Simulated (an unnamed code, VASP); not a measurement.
## One calculation of BaTiO3, two programs

File POSCAR:

```
BaTiO3
1.0
    3.8702130982      0.0000000000      0.0000000000
    0.0000000000      2.7535905080      3.0348428924
    0.0000000000     -2.7535905080      3.0348428924
Ba Ti O
1 1 3
Direct
    0.0000000000      0.0044061013      0.0044061013
    0.5000000000      0.5135753574      0.5135753574
    0.0000000000      0.4947134011      0.4947134011
    0.5000000000      0.4954342955      0.9880908446
    0.5000000000      0.9880908446      0.4954342955
```

Contents of INCAR.step1:

```
SYSTEM = BaTiO3
PREC     = Accurate       ! precision mode
ENCUT    = 520            ! plane-wave cutoff, eV
ISMEAR   = 0              ! smearing method
SIGMA    = 0.05           ! smearing width, eV
LREAL    = .FALSE.        ! projectors in reciprocal space
LASPH    = .TRUE.         ! aspherical terms in the spheres
NELM     = 150            ! most SCF steps
LMAXMIX  = 4              ! l up to which the mixer works
LDAU     = .TRUE.         ! DFT+U
LDAUTYPE = 2            
LDAUL    = -1 2 -1        ! shell
LDAUU    = 0 4 0          ! U, eV
LDAUJ    = 0 0 0        
NBANDS   = 28             ! bands
GGA      = PE             ! functional
ALGO     = Normal         ! electronic algorithm
EDIFF    = 1E-4           ! SCF threshold, eV
LWAVE    = .TRUE.         ! write WAVECAR
LCHARG   = .FALSE.        ! write CHGCAR
```

File INCAR.step2:

```
SYSTEM = BaTiO3
PREC     = Accurate       ! precision mode
ENCUT    = 520            ! plane-wave cutoff, eV
EDIFF    = 1E-6           ! SCF threshold, eV
ISMEAR   = 0              ! smearing method
SIGMA    = 0.05           ! smearing width, eV
LREAL    = .FALSE.        ! projectors in reciprocal space
LASPH    = .TRUE.         ! aspherical terms in the spheres
NELM     = 150            ! most SCF steps
ALGO     = Normal         ! electronic algorithm
ISIF     = 2              ! what is computed and relaxed
LWAVE    = .FALSE.        ! write WAVECAR
LCHARG   = .TRUE.         ! write CHGCAR
LMAXMIX  = 4              ! l up to which the mixer works
LDAU     = .TRUE.         ! DFT+U
LDAUTYPE = 2            
LDAUL    = -1 2 -1        ! shell
LDAUU    = 0 4 0          ! U, eV
LDAUJ    = 0 0 0        
LDAUPRINT= 1            
METAGGA  = R2SCAN         ! meta-GGA
LMIXTAU  = .TRUE.       
LELF     = .TRUE.         ! ELF
LVHAR    = .TRUE.       
NBANDS   = 28             ! bands
ISTART   = 1
```

Contents of KPOINTS:

```
Automatic mesh
0
G
  6 6 6
  0 0 0
```

Input for the unnamed code:

```yaml
crystal:
  lattice:
    - [3.8702130982, 0.0, 0.0]
    - [0.0, 2.753590508, 3.0348428924]
    - [0.0, -2.753590508, 3.0348428924]
  atoms:
    - { symbol: Ba, position: [0.0, 0.0044061013, 0.0044061013] }
    - { symbol: Ti, position: [0.5, 0.5135753574, 0.5135753574] }
    - { symbol: O, position: [0.0, 0.4947134011, 0.4947134011] }
    - { symbol: O, position: [0.5, 0.4954342955, 0.9880908446] }
    - { symbol: O, position: [0.5, 0.9880908446, 0.4954342955] }
basis:
  ecutwfc: 500
kpoints:
  mp_grid: { grid: [6, 6, 6] }
hamiltonian:
  xc: r2scan
  hubbard: { sites: [{ species: Ti, l: d, u_eff: 4.0 }] }
scf:
  occupations: { method: gaussian, width: 0.05 }
output:
  forces: true
  stress: true
  eigenvalues: true
  write_density: true
  write_potential: true
  elf: true
  volumetric_format: npy
```

Alike in both runs: task single point; functional r2SCAN; k mesh 6 × 6 × 6; occupations gaussian, width 0.05 eV; no spin polarisation; Hubbard terms Ti d U = 4.0 eV.

|  | VASP | unnamed code |
| --- | --- | --- |
| version | VASP 6.6.1 | unnamed code |
| potentials or method | VASP PAW PBE potentials, release 64 (Ba_sv, Ti_sv, O) | scalar-relativistic, plane waves, PAW |
| plane-wave cutoff (eV) | 520 | 500 |
| valence electrons in the cell | 40 | 40 |

The unnamed code gave:

| Property | Result |
| --- | --- |
| gap on the k mesh at the Fermi level (eV) | 2.52 |
| least direct gap on the mesh (eV) | 2.65 |
| pressure (GPa) | 1.2 |
| traceless stress, the component that is largest in VASP (GPa) | -15.06 |
| rms of the force components (eV/Å) | 0.166 |

Q: What did VASP give for the same quantities?

A: gap on the k mesh at the Fermi level (eV): 2.52; least direct gap on the mesh (eV): 2.66; pressure (GPa): 5.1; traceless stress, the component that is largest in VASP (GPa): -15.72; rms of the force components (eV/Å): 0.078.

VASP's potentials were made for PBE, not for r2SCAN. The programs project onto different local orbitals, so the same U acts differently, and such runs can settle in different states. Atom by atom the forces differ by 0.180 eV/Å (rms over components).

Neither program's run includes spin-orbit coupling.

Run times:

|  | unnamed code | VASP |
| --- | --- | --- |
| wall time | 64 s | not given |
| run on | 1 thread | 1 core |
| processor | Intel Xeon at 2.5 GHz (Skylake/Cascade Lake) | Intel Xeon 6975P-C (Granite Rapids) |
| launch command | `dft run input.yaml --threads 1 --pin off --max-ram 2560MiB --backend cpu --events-out ev --progress --plain --runs-dir out` | `mpirun -np 1 vasp_std > vasp.out` |

Each run was timed once on a shared host, so it is rough. A time includes anything else that the run computed. The unnamed code was a development build. These times show the scale of the cost.
